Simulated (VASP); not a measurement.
# B3P2 (P-3m1) in VASP: relaxation of cell and atoms with PBE

Aim: the relaxation of cell and atoms of B3P2 with PBE.

Program: VASP 6.6.1. These are calculated values, not measurements. Logs are shortened: lines on timing, memory, paths and dates and some standing lists are left out, and cuts for length are marked.

## (1) The cell of the first run

Symmetry: P-3m1, No. 164, trigonal system. The conventional cell has a = 3.234 Å, b = 3.234 Å, c = 5.962 Å, α = 90.00°, β = 90.00°, γ = 120.00°. B (site symmetry 3m) has 2 B at 1.73 to 2.12 Å and 3 P at 1.97 Å within 2.3 Å. B (site symmetry -3m) has 2 B at 2.12 Å and 6 P at 2.39 Å within 2.8 Å. P (site symmetry 3m) has 6 B at 1.97 to 2.39 Å within 2.6 Å.

## (2) Relaxation of cell and atoms, PBE

Contents of INCAR:

```
SYSTEM = B3P2
PREC     = Accurate       ! precision mode
ENCUT    = 500            ! plane-wave cutoff, eV
EDIFF    = 1E-7           ! SCF threshold, eV
ISMEAR   = 0              ! smearing method
SIGMA    = 0.2            ! smearing width, eV
LREAL    = .FALSE.        ! projectors in reciprocal space
LASPH    = .TRUE.         ! aspherical terms in the spheres
NELM     = 120            ! most SCF steps
ALGO     = Normal         ! electronic algorithm
ISIF     = 3              ! what is computed and relaxed
LWAVE    = .FALSE.        ! write WAVECAR
LCHARG   = .FALSE.        ! write CHGCAR
GGA      = PE             ! functional
IBRION   = 2              ! ionic algorithm
NSW      = 36             ! ionic steps
EDIFFG   = -0.08          ! ionic threshold
GGA_COMPAT= .FALSE.      
NELMIN   = 4
```

Contents of KPOINTS:

```
Automatic mesh
0
G
  6 6 3
  0 0 0
```

Contents of POSCAR:

```
B3P2
1.0
    3.2338536700      0.0000000000      0.0000000000
   -1.6169268400      2.8005994300      0.0000000000
    0.0000000000      0.0000000000      5.9624177100
B P
3 2
Direct
    0.0000000000      0.0000000000      0.3550000000
    0.0000000000      0.0000000000      0.6450000000
    0.0000000000      0.0000000000      0.0000000000
    0.6666666700      0.3333333300      0.7500000000
    0.3333333300      0.6666666700      0.2500000000
```

Potentials or basis: VASP PAW PBE potentials, release 64 (B, P).

Launch:

```bash
$ cat potpaw_PBE.64/B/POTCAR potpaw_PBE.64/P/POTCAR > POTCAR
$ mpirun -np 1 vasp_std > vasp.out
```

OUTCAR:

```text
SYSTEM = B3P2
   PREC = Accurate
   ENCUT = 500
   EDIFF = 1E-7
   ISMEAR = 0
   LREAL = .FALSE.
   LASPH = .TRUE.
   NELM = 120
   ISIF = 3
   GGA = PE
   IBRION = 2
   NSW = 36
   EDIFFG = -0.08
   NELMIN = 4

 ion  position               nearest neighbor table
   1  0.000  0.000  0.355-   2 1.73   5 1.97   5 1.97   5 1.97   3 2.12
   2  0.000  0.000  0.645-   1 1.73   4 1.97   4 1.97   4 1.97   3 2.12
   3  0.000  0.000  0.000-   1 2.12   2 2.12   4 2.39   5 2.39   4 2.39   5 2.39   4 2.39   5 2.39

   4  0.667  0.333  0.750-   2 1.97   2 1.97   2 1.97   3 2.39   3 2.39   3 2.39
   5  0.333  0.667  0.250-   1 1.97   1 1.97   1 1.97   3 2.39   3 2.39   3 2.39

  LATTYP: Found a hexagonal cell.
 ALAT       =     3.2338536700
 C/A-ratio  =     1.8437500018

  Lattice vectors:

 A1 = (   3.2338536700,   0.0000000000,   0.0000000000)
 A2 = (  -1.6169268400,   2.8005994300,   0.0000000000)
 A3 = (   0.0000000000,   0.0000000000,   5.9624177100)

Analysis of symmetry for initial positions (statically):
=====================================================================
 Subroutine PRICEL returns:
 Original cell was already a primitive cell.

 Routine SETGRP: Setting up the symmetry group for a
 hexagonal supercell.

 Subroutine GETGRP returns: Found 12 space group operations
 (whereof 12 operations were pure point group operations)
 out of a pool of 24 trial point group operations.

The static configuration has the point symmetry D_3d.

Analysis of symmetry for dynamics (positions and initial velocities):
=====================================================================
 Subroutine PRICEL returns:
 Original cell was already a primitive cell.

 Routine SETGRP: Setting up the symmetry group for a
 hexagonal supercell.

 Subroutine GETGRP returns: Found 12 space group operations
 (whereof 12 operations were pure point group operations)
 out of a pool of 24 trial point group operations.

The dynamic configuration has the point symmetry D_3d.

 Subroutine INISYM returns: Found 12 space group operations
 (whereof 12 operations are pure point group operations),
 and found     1 'primitive' translations

----------------------------------------------------------------------------------------

                                     Primitive cell

  volume of cell :      54.0000

  direct lattice vectors                    reciprocal lattice vectors
     3.233853670  0.000000000  0.000000000     0.309228587  0.178533208  0.000000000
    -1.616926840  2.800599430  0.000000000     0.000000000  0.357066416  0.000000000
     0.000000000  0.000000000  5.962417710     0.000000000  0.000000000  0.167717199

  length of vectors
     3.233853670  3.233853672  5.962417710     0.357066416  0.357066416  0.167717199

  position of ions in fractional coordinates (direct lattice)
     0.000000000  0.000000000  0.355000000
     0.000000000  0.000000000  0.645000000
     0.000000000  0.000000000  0.000000000
     0.666666670  0.333333330  0.750000000
     0.333333330  0.666666670  0.250000000

  ion indices of the primitive-cell ions
   primitive index   ion index
                 1           1
                 2           2
                 3           3
                 4           4
                 5           5

----------------------------------------------------------------------------------------

 KPOINTS: Automatic mesh

Automatic generation of k-mesh.
 Grid dimensions read from file:
 generate k-points for:    6    6    3

 Generating k-lattice:

  Cartesian coordinates                     Fractional coordinates (reciprocal lattice)
     0.051538098  0.029755535  0.000000000     0.166666667  0.000000000  0.000000000
     0.000000000  0.059511069  0.000000000     0.000000000  0.166666667  0.000000000
     0.000000000  0.000000000  0.055905733     0.000000000  0.000000000  0.333333333

  Length of vectors
     0.059511069  0.059511069  0.055905733

  Shift w.r.t. Gamma in fractional coordinates (k-lattice)
     0.000000000  0.000000000  0.000000000

 Subroutine IBZKPT returns following result:
 ===========================================

 Found     17 irreducible k-points:

 Following reciprocal coordinates:
            Coordinates               Weight
  0.000000  0.000000  0.000000      1.000000
  0.166667  0.000000  0.000000      6.000000
  0.333333  0.000000  0.000000      6.000000
  0.500000  0.000000  0.000000      3.000000
  0.166667  0.166667  0.000000      6.000000
  0.333333  0.166667  0.000000     12.000000
[... 9 lines left out ...]
 -0.166667  0.500000  0.333333     12.000000
  0.333333  0.333333  0.333333      4.000000
   k-points           NKPTS =     17   k-points in BZ     NKDIM =     17   number of bands    NBANDS=     13
   number of dos      NEDOS =    301   number of ions     NIONS =      5
   total plane-waves  NPLWV =  27648
   dimension x,y,z NGX =    24 NGY =   24 NGZ =   48
   dimension x,y,z NGXF=    48 NGYF=   48 NGZF=   96
   ions per type =               3   2
   NGX,Y,Z   is equivalent  to a cutoff of  12.34, 12.34, 13.38 a.u.
   NGXF,Y,Z  is equivalent  to a cutoff of  24.68, 24.68, 26.77 a.u.
 SYSTEM =  B3P2
   PREC   = accura    normal or accurate (medium, high low for compatibility)
   ISTART =      0    job   : 0-new  1-cont  2-samecut
   ICHARG =      2    charge: 1-file 2-atom 10-const
   ISPIN  =      1    spin polarized calculation?
   LNONCOLLINEAR =      F non collinear calculations
   LSORBIT =      F    spin-orbit coupling
   LASPH  =      T    aspherical Exc in radial PAW
   ENCUT  =  500.0 eV  36.75 Ry    6.06 a.u.   5.90  5.90 10.87*2*pi/ulx,y,z
   NELM   =    120;   NELMIN=  4; NELMDL= -5     # of ELM steps
   EDIFF  = 0.1E-06   stopping-criterion for ELM
   LREAL  =      F    real-space projection
   EDIFFG = -.8E-01   stopping-criterion for IOM
   NSW    =     36    number of steps for IOM
   IBRION =      2    ionic relax: 0-MD 1-quasi-New 2-CG
   NFREE  =      1    steps in history (QN), initial steepest desc. (CG)
   ISIF   =      3    stress and relaxation
   ISYM   =      2    0-nonsym 1-usesym 2-fastsym
   POTIM  = 0.5000    time-step for ionic-motion
   TEBEG  =    0.0;   TEEND  =   0.0 temperature during run
   PSTRESS=    0.0 pullay stress
   NELECT =      19.0000    total number of electrons
   NUPDOWN=      -1.0000    fix difference up-down
   EMIN   =  10.00;   EMAX   =-10.00  energy-range for DOS
   EFERMI =   0.00;   METHOD = LEGACY
   ISMEAR =     0;   SIGMA  =   0.20  broadening in eV -4-tet -1-fermi 0-gaus
   EFERMI_NEDOS =   21; number of points for ismear=-14 and -15
   IALGO  =     38    algorithm
   IMIX   =      4    mixing-type and parameters
     AMIX     =   0.40;   BMIX     =  1.00
     AMIX_MAG =   1.60;   BMIX_MAG =  1.00
  volume/ion in A,a.u.               =      10.80        72.88
  Fermi-wavevector in a.u.,A,eV,Ry     =   1.155743  2.184038 18.173886  1.335743
  Thomas-Fermi vector in A             =   2.292369
   LORBIT       =      0    0 simple, 1 ext, 2 COOP (PROOUT), +10 PAW based schemes
   GGA     = PE    functional components
   LHFCALC =     F    Hartree Fock is set to
   AEXX    =    0.0000 exact exchange contribution
   IVDW    =     0    specifies the selected vdW correction
   LEPSILON=     F    determine dielectric tensor
   LRPA    =     F    only Hartree local field effects (RPA)
 conjugate gradient relaxation of ions
 non-spin polarized calculation
 Gauss-broadening in eV      SIGMA  =   0.20
  energy-cutoff  :      500.00
  volume of cell :       54.00
 maximum number of plane-waves:      1386
   NGX = 11   NGY = 11   NGZ = 21

--------------------------------------- Ionic step        1  -------------------------------------------

 number of electron      18.9999998 magnetization

 Free energy of the ion-electron system (eV)
  ---------------------------------------------------
  ext. energy  EPLUGINS =         0.00000000
  ---------------------------------------------------
  free energy    TOTEN  =       -27.66247526 eV

  energy without entropy =      -27.63854949  energy(sigma->0) =      -27.65051238

------------------------ aborting loop because EDIFF is reached ----------------------------------------

  FORCE on cell =-STRESS in cart. coord.  units (eV):
  Direction    XX          YY          ZZ          XY          YZ          ZX
  --------------------------------------------------------------------------------------
  -------------------------------------------------------------------------------------
  Total       -1.2482132     -1.2482132      3.7102102      0.0000000     -0.0000000     -0.0000000
  in kB      -37.0344247    -37.0344247    110.0817547      0.0000001     -0.0000000     -0.0000000
  external PRESSURE =      12.0043018 kB  Pullay stress =       0.0000000 kB

 VOLUME and BASIS-vectors are now :
 -----------------------------------------------------------------------------
  energy-cutoff  :      500.00
  volume of cell :       54.00
      direct lattice vectors                 reciprocal lattice vectors
     3.233853670  0.000000000  0.000000000     0.309228587  0.178533208  0.000000000
    -1.616926840  2.800599430  0.000000000     0.000000000  0.357066416  0.000000000
     0.000000000  0.000000000  5.962417710     0.000000000  0.000000000  0.167717199
[... 118 lines left out ...]
 POSITION                                       TOTAL-FORCE (eV/Angst)
 -----------------------------------------------------------------------------------
     -1.57740      2.73213      2.25375        -0.000000     -0.000000      0.297502
     -0.00000     -0.00000      4.02545         0.000000      0.000000     -0.297502
      3.15480      0.00000      6.27920        -0.000000     -0.000000      0.000000
      1.57740      0.91071      4.81584        -0.000000     -0.000000      0.018130
     -0.00000      1.82142      1.46336         0.000000      0.000000     -0.018130
 -----------------------------------------------------------------------------------
    total drift:                                0.000000      0.000000     -0.000000

  FREE ENERGIE OF THE ION-ELECTRON SYSTEM (eV)
  ---------------------------------------------------
  free  energy   TOTEN  =       -27.9367747457 eV

  energy  without entropy=      -27.9075064253  energy(sigma->0) =      -27.92214059

--------------------------------------- Ionic step        5  -------------------------------------------

 number of electron      19.0000001 magnetization

 Free energy of the ion-electron system (eV)
  ---------------------------------------------------
  ext. energy  EPLUGINS =         0.00000000
  ---------------------------------------------------
  free energy    TOTEN  =       -27.94143425 eV

  energy without entropy =      -27.91465554  energy(sigma->0) =      -27.92804490

 E-fermi :   7.8815     XC(G=0): -11.2032

 val. band max:        7.8568814538   @ k =   0.5000   0.0000   0.0000
 cond. band min:       8.0181113384   @ k =   0.3333   0.0000   0.3333
 fundamental gap:      0.1612298847
 Fermi energy:         7.8814614679

 k-point     1 :       0.0000    0.0000    0.0000
  band No.  band energies     occupation
      1      -8.2515      2.00000
      2      -6.4523      2.00000
      3      -2.5974      2.00000
      4       4.7529      2.00000
      5       5.0495      2.00000
      6       5.9268      2.00000
      7       5.9268      2.00000
      8       7.3287      1.99991
      9       7.3287      1.99991
     10      10.4354      0.00000
     11      10.4354      0.00000
     12      11.2272      0.00000
     13      11.2472      0.00000

 k-point     2 :       0.1667    0.0000    0.0000
  band No.  band energies     occupation
      1      -7.7706      2.00000
      2      -5.9868      2.00000
      3      -2.1457      2.00000
      4       3.3209      2.00000
      5       4.5621      2.00000
      6       4.9972      2.00000
      7       5.1548      2.00000
      8       5.4885      2.00000
      9       6.7035      2.00000
     10       8.6155      0.00000
     11       9.8143      0.00000
[... 262 lines left out ...]
 POSITION                                       TOTAL-FORCE (eV/Angst)
 -----------------------------------------------------------------------------------
     -0.00000     -0.00000      2.27020        -0.000000     -0.000000      0.037784
      3.14552      0.00000      4.01532         0.000000      0.000000     -0.037784
     -1.57276      2.72410      0.00000        -0.000000      0.000000      0.000000
      1.57276      0.90803      4.82966         0.000000      0.000000     -0.071934
     -0.00000      1.81607      1.45586        -0.000000     -0.000000      0.071934
 -----------------------------------------------------------------------------------
    total drift:                               -0.000000      0.000000      0.000000

  FREE ENERGIE OF THE ION-ELECTRON SYSTEM (eV)
  ---------------------------------------------------
  free  energy   TOTEN  =       -27.9414342483 eV

  energy  without entropy=      -27.9146555449  energy(sigma->0) =      -27.92804490

 reached required accuracy - stopping structural energy minimisation
```

It took 61 s on 1 thread of Intel Xeon 8481C, shared host; peak memory 0.16 GiB.

Results:

```yaml
Free_energy: -27.9414 eV
Relaxed_volume: 10.77 Å³/atom
Relaxed_cell: a = 3.146 Å, b = 3.146 Å, c = 6.286 Å, α = 90.00°, β = 90.00°, γ = 120.00°
Space_group_after_relaxing_to_0.1_Å: P-3m1 (No. 164)
Energy_gained_by_relaxing: 55.8 meV/atom
Ionic_steps: 5
Pressure_after_relaxing: 0.3 GPa
Largest_force_after_relaxing: 0.072 eV/Å
Band_gap_on_the_k_mesh: zero (an odd number of electrons rules out a gap without spin polarisation)
```

Forces in eV/Å, atoms in the order of the input:
```
B    0.000  0.000  0.038
B    0.000  0.000 -0.038
B    0.000  0.000  0.000
P    0.000  0.000 -0.072
P    0.000  0.000  0.072
```

Step by step:
```tsv
step	energy change (eV)	largest force (eV/Å)	pressure (GPa)	volume (Å³)
1	0.0000	1.1721	1.20	54.00
2	-0.2016	0.5594	-0.73	54.59
3	-0.2236	0.7429	-1.39	54.81
4	-0.2743	0.2975	-0.22	54.12
5	-0.2790	0.0719	0.26	53.86
```

Final structure:
```
B P
1.0
     3.14552    0.00000    0.00000
    -1.57276    2.72410    0.00000
     0.00000    0.00000    6.28552
B P
3 2
Direct
  0.00000 0.00000 0.36118
  0.00000 0.00000 0.63882
  0.00000 0.00000 0.00000
  0.66667 0.33333 0.76838
  0.33333 0.66667 0.23162
```

Caveat: the k points lie up to 0.38 Å⁻¹ apart in the final cell, too coarse for converged energies and pressures of a metal; an odd number of electrons without spin polarisation forces a metal; a magnetic or distorted state may lie lower; the relaxation stopped at a loose force limit of 0.08 eV/Å, so its end isn't a converged minimum.

The gap in the log of VASP goes by the Fermi energy; the results here count the filled bands.